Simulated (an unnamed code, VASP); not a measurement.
**Ga2O3 in VASP and in the unnamed code**

The input POSCAR:

```
Ga2O3
1.0
    2.5411399929      1.4671278590      4.5685220922
   -2.5411399929      1.4671278590      4.5685220922
    0.0000000000     -2.9342557179      4.5685220922
Ga O
4 6
Direct
    0.8554260895      0.8554260895      0.8554260895
    0.3554260895      0.3554260895      0.3554260895
    0.1445739105      0.1445739105      0.1445739105
    0.6445739105      0.6445739105      0.6445739105
    0.4463666996      0.0536333004      0.7500000000
    0.0536333004      0.7500000000      0.4463666996
    0.5536333004      0.9463666996      0.2500000000
    0.2500000000      0.5536333004      0.9463666996
    0.9463666996      0.2500000000      0.5536333004
    0.7500000000      0.4463666996      0.0536333004
```

Contents of INCAR.step1:

```
SYSTEM = Ga2O3
ALGO     = Normal         ! electronic algorithm
EDIFF    = 1E-4           ! SCF threshold, eV
ENCUT    = 520            ! plane-wave cutoff, eV
GGA      = PE             ! functional
ISMEAR   = 0              ! smearing method
LASPH    = .True.         ! aspherical terms in the spheres
LCHARG   = .False.        ! write CHGCAR
LREAL    = .False.        ! projectors in reciprocal space
LWAVE    = .True.         ! write WAVECAR
NBANDS   = 55             ! bands
NELM     = 80             ! most SCF steps
PREC     = Accurate       ! precision mode
SIGMA    = 0.01           ! smearing width, eV
```

INCAR.step2

```
SYSTEM = Ga2O3
ALGO     = Normal         ! electronic algorithm
EDIFF    = 1E-7           ! SCF threshold, eV
ENCUT    = 520            ! plane-wave cutoff, eV
ISIF     = 2              ! what is computed and relaxed
ISMEAR   = 0              ! smearing method
ISTART   = 1            
LASPH    = .True.         ! aspherical terms in the spheres
LCHARG   = .False.        ! write CHGCAR
LMIXTAU  = .True.       
LREAL    = .False.        ! projectors in reciprocal space
LWAVE    = .False.        ! write WAVECAR
METAGGA  = R2SCAN         ! meta-GGA
NBANDS   = 55             ! bands
NELM     = 80             ! most SCF steps
PREC     = Accurate       ! precision mode
SIGMA    = 0.01           ! smearing width, eV
```

Contents of KPOINTS:

```
k-points
0
Gamma
  6 6 6
  0 0 0
```

Input for the unnamed code:

```yaml
crystal:
  lattice:
    - [2.5411399929, 1.467127859, 4.5685220922]
    - [-2.5411399929, 1.467127859, 4.5685220922]
    - [0.0, -2.9342557179, 4.5685220922]
  atoms:
    - { symbol: Ga, position: [0.8554260895, 0.8554260895, 0.8554260895] }
    - { symbol: Ga, position: [0.3554260895, 0.3554260895, 0.3554260895] }
    - { symbol: Ga, position: [0.1445739105, 0.1445739105, 0.1445739105] }
    - { symbol: Ga, position: [0.6445739105, 0.6445739105, 0.6445739105] }
    - { symbol: O, position: [0.4463666996, 0.0536333004, 0.75] }
    - { symbol: O, position: [0.0536333004, 0.75, 0.4463666996] }
    - { symbol: O, position: [0.5536333004, 0.9463666996, 0.25] }
    - { symbol: O, position: [0.25, 0.5536333004, 0.9463666996] }
    - { symbol: O, position: [0.9463666996, 0.25, 0.5536333004] }
    - { symbol: O, position: [0.75, 0.4463666996, 0.0536333004] }
kpoints:
  mp_grid: { grid: [6, 6, 6] }
hamiltonian:
  xc: r2scan
scf:
  occupations: { method: fixed }
  n_extra_bands: 6
output:
  forces: true
  stress: true
  eigenvalues: true
```

Alike in both runs: task single point; functional r2SCAN; k mesh 6 × 6 × 6; no spin polarisation.

```csv
,VASP,unnamed code
version,VASP 6.6.1,unnamed code
potentials or method,"VASP PAW PBE potentials, release 64 (Ga_d, O)","plane waves, PAW"
plane-wave cutoff (eV),520,500
occupations,"gaussian, width 0.01 eV",fixed
valence electrons in the cell,88,88
```

```tsv
	VASP	unnamed code	unnamed code less VASP
gap on the k mesh at the Fermi level (eV)	2.91	2.91	+0.007
pressure (GPa)	-10.6	-12.1	-1.42
traceless stress, the component that is largest in VASP (GPa)	0.64	0.98	+0.333
rms of the force components (eV/Å)	0.021	0.003	-0.0179
```

VASP's potentials were made for PBE, not for r2SCAN. Atom by atom the forces differ by 0.020 eV/Å (rms over components).

Cost of the runs:

|  | VASP | unnamed code |
| --- | --- | --- |
| wall time | not given | 10 s |
| run on | 1 core | 2 threads |
| processor | Intel Xeon Platinum 8175M (Skylake/Cascade Lake) | Arm Neoverse V2 |
| launch command | `mpirun -np 1 vasp_std > vasp.out` | `dft run input.yaml --threads 2 --pin off --max-ram 3686MiB --backend cpu --events-out ev --progress --plain --runs-dir out` |

Each time is that of a single run on a host shared with other jobs, which can slow it. A time includes anything else that the run computed. The unnamed code was a development build. These times show the scale of the cost.
